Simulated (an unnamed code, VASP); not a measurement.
**Sb in VASP and in the unnamed code**

Contents of INCAR:

```
SYSTEM = Sb
  ALGO = Normal
  EDIFF = 1E-7
  ENCUT = 520
  ISIF = 2
  ISMEAR = 1
  LASPH = .TRUE.
  LCHARG = .FALSE.
  LREAL = .FALSE.
  LWAVE = .FALSE.
  NBANDS = 12
  NELM = 60
  PREC = Accurate
  SIGMA = 0.6
```

The input KPOINTS:

```
k-points
0
G
  9 9 9
  0 0 0
```

Contents of POSCAR:

```
Sb
1.0
    2.1456002536      1.2387628840      3.6587425366
   -2.1456002536      1.2387628840      3.6587425366
    0.0000000000     -2.4775257680      3.6587425366
Sb
2
Direct
    0.2359371474      0.2359371474      0.2359371474
    0.7640628526      0.7640628526      0.7640628526
```

Input for the unnamed code:

```yaml
crystal:
  lattice:
    - [2.1456002536, 1.238762884, 3.6587425366]
    - [-2.1456002536, 1.238762884, 3.6587425366]
    - [0.0, -2.477525768, 3.6587425366]
  atoms:
    - { symbol: Sb, position: [0.2359371474, 0.2359371474, 0.2359371474] }
    - { symbol: Sb, position: [0.7640628526, 0.7640628526, 0.7640628526] }
hamiltonian:
  xc: lda
  pseudopotentials:
    kind: paw
    paw:
      Sb: "pseudopotentials/Sb.paw"
basis:
  ecutwfc: 420
  fft_grid_basis: typed
kpoints:
  mp_grid: { grid: [9, 9, 9], shift: [0, 0, 0] }
magnetization:
  spin_polarized: false
scf:
  occupations: { method: methfessel_paxton, width: 0.6 }
  lower_state_search: "off"
output:
  stress: true
  write_density: true
  write_potential: true
  elf: true
  volumetric_format: npy
```

Alike in both runs: task single point; functional LDA; k mesh 9 × 9 × 9; occupations methfessel-paxton of order 1, width 0.6 eV; no spin polarisation.

|  | VASP | unnamed code |
| --- | --- | --- |
| version | VASP 6.6.1 | unnamed code |
| potentials or method | VASP PAW LDA potentials, release 64 (Sb), cutoff 520 eV | plane waves (420 eV) with PAW, scalar-relativistic |
| valence electrons in the cell | 10 | 30 |

VASP gave:

| Property | Result |
| --- | --- |
| pressure (GPa) | 0.2 |

Estimate the unnamed code's values.

pressure (GPa): -0.1.

LDA's correlation is that of Perdew and Zunger in VASP and of Perdew and Wang (1992) in the unnamed code. VASP's potentials hold 10 valence electrons a cell and the unnamed code's 30, so a difference there can come from the potentials and not from the codes.

Neither program's run includes spin-orbit coupling.

Cost of the runs:

|  | VASP | unnamed code |
| --- | --- | --- |
| wall time | not given | 5.3 s |
| run on | 1 core | 2 threads |
| processor | AMD EPYC 7R43 (Zen 3) | Intel Xeon Platinum 8259CL (Skylake/Cascade Lake) |
| launch command | `mpirun -np 1 vasp_std > vasp.out` | `dft run input.yaml --threads 2 --pin off --max-ram 5120MiB --backend cpu --events-out ev --progress --plain --runs-dir out` |

Each run was timed once on a shared host, so it is rough. A time includes anything else that the run computed. The unnamed code was a development build.
